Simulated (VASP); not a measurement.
Here is a VASP 6.6.1 calculation.

File POSCAR:

```
ScHO2
1.0
    1.6057459541      0.9270778589      4.4766279296
   -1.6057459541      0.9270778589      4.4766279296
    0.0000000000     -1.8541557177      4.4766279296
Sc H O
1 1 2
Direct
    0.0000000000      0.0000000000      0.0000000000
    0.5000000000      0.5000000000      0.5000000000
    0.5898408978      0.5898408978      0.5898408978
    0.4101591022      0.4101591022      0.4101591022
```

Contents of INCAR.step1:

```
SYSTEM = ScHO2
PREC = Accurate
ENCUT = 520
ISMEAR = -1
SIGMA = 0.05
LREAL = .FALSE.
LASPH = .TRUE.
NELM = 100
NBANDS = 20
GGA = PE
ALGO = Normal
EDIFF = 1E-4
LWAVE = .TRUE.
LCHARG = .FALSE.
```

INCAR.step2

```
SYSTEM = ScHO2
PREC = Accurate
ENCUT = 520
EDIFF = 1E-6
ISMEAR = -1
SIGMA = 0.05
LREAL = .FALSE.
LASPH = .TRUE.
NELM = 100
ALGO = Normal
ISIF = 2
LWAVE = .FALSE.
LCHARG = .FALSE.
METAGGA = R2SCAN
LMIXTAU = .TRUE.
NBANDS = 20
ISTART = 1
```

Contents of KPOINTS:

```
Automatic mesh
0
G
  9 9 9
  0 0 0
```

Potentials or basis: VASP PAW PBE potentials, release 64 (Sc_sv, H, O).

Run with:

```sh
$ cat potpaw_PBE.64/Sc_sv/POTCAR potpaw_PBE.64/H/POTCAR potpaw_PBE.64/O/POTCAR > POTCAR
$ cp INCAR.step1 INCAR
$ mpirun -np 1 vasp_std > vasp.out
$ cp INCAR.step2 INCAR
$ mpirun -np 1 vasp_std > vasp.out
```

**Question.** Predict the pressure.

**Answer.** 1.4 GPa.

**Question.** Estimate the band gap on the k mesh.

**Answer.** 4.56 eV (least direct gap 4.99 eV).

**Question.** Estimate the largest force.

**Answer.** 0.080 eV/Å.

Stress tensor (GPa, compression positive):
```
1.47 0.00 0.00
0.00 1.47 0.00
0.00 0.00 1.27
```

Caveat: the PAW data sets were made with another functional, which shifts forces and pressure a little. A k mesh can miss the band edges.

Cost: the r2SCAN single point behind this (4 atoms in its input) took 3.8 min of wall time on one MPI rank of Intel Xeon 6975P-C (Granite Rapids). The host was shared, so the time is rough.
